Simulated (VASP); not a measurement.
**Si3AsF: relaxation of cell and atoms with PBE**

Si3AsF:

```xyz
5
Lattice="4.4619 0.0000 0.0000 0.0000 4.4619 0.0000 0.0000 0.0000 4.4619" Properties=species:S:1:pos:R:3 pbc="T T T"
Si    0.0000    2.2309    2.2309
Si    2.2309    0.0000    2.2309
Si    2.2309    2.2309    0.0000
As    0.0000    0.0000    0.0000
F     2.2309    2.2309    2.2309
```

The cell was generated, and may not be a known phase.

* Program: VASP 6.6.1
* Task: relaxation of cell and atoms
* Functional: PBE
* Potentials or basis: VASP PAW PBE potentials, release 64 (Si, As, F)
* Cutoff: 600 eV
* k mesh: 8 × 8 × 8
* Occupations: gaussian, width 0.1 eV
* Spin: no spin polarisation
* Dipole correction: no
* Further INCAR settings: ALGO = Normal; EDIFF = 1e-07; IBRION = 2; EDIFFG = -0.01; NSW = 100; ISIF = 3

The relaxed volume is 17.70 Å³/atom, the relaxed cell is a = 4.456 Å, b = 4.456 Å, c = 4.456 Å, α = 90.00°, β = 90.00°, γ = 90.00° and the space group after relaxing (to 0.1 Å) is Pm-3m (No. 221). The energy gained by relaxing is 0.0 meV/atom, the ionic steps are 2 and the pressure after relaxing is 0.0 GPa. The band gap on the k mesh is zero (bands 12 and 13 overlap by 2.30 eV).

Step by step:
| step | energy change (eV) | largest force (eV/Å) | pressure (GPa) | volume (Å³) |
| --- | --- | --- | --- | --- |
| 1 | 0.0000 | 0.0000 | -0.23 | 88.83 |
| 2 | -0.0002 | 0.0000 | -0.01 | 88.50 |

Final structure:
```yaml
crystal:
  lattice:
    - [4.45632, 0.00000, 0.00000]
    - [0.00000, 4.45632, 0.00000]
    - [0.00000, 0.00000, 4.45632]
  atoms:
    - { symbol: Si, position: [0.00000, 0.50000, 0.50000] }
    - { symbol: Si, position: [0.50000, 0.00000, 0.50000] }
    - { symbol: Si, position: [0.50000, 0.50000, 0.00000] }
    - { symbol: As, position: [0.00000, 0.00000, 0.00000] }
    - { symbol: F, position: [0.50000, 0.50000, 0.50000] }
```

Levels at points of the mesh, in eV from the Fermi level:
| k point | band 10 | band 11 | band 12 | band 13 | band 14 | band 15 |
| --- | --- | --- | --- | --- | --- | --- |
| (0.00, 0.00, 0.00) | -3.11 | -3.11 | 1.72 | 1.72 | 1.72 | 2.86 |
| (0.50, 0.00, 0.00) | -2.78 | -0.59 | -0.33 | -0.33 | 0.24 | 1.98 |
| (0.50, 0.50, 0.00) | -1.46 | -0.98 | -0.98 | -0.58 | -0.58 | 0.58 |
| (0.50, 0.50, 0.50) | -4.34 | -4.34 | -1.93 | 3.73 | 3.73 | 3.73 |

It took 120 s on 1 thread of Intel(R) Xeon(R) Processor (Emerald Rapids) (shared host), peak memory 0.25 GiB.
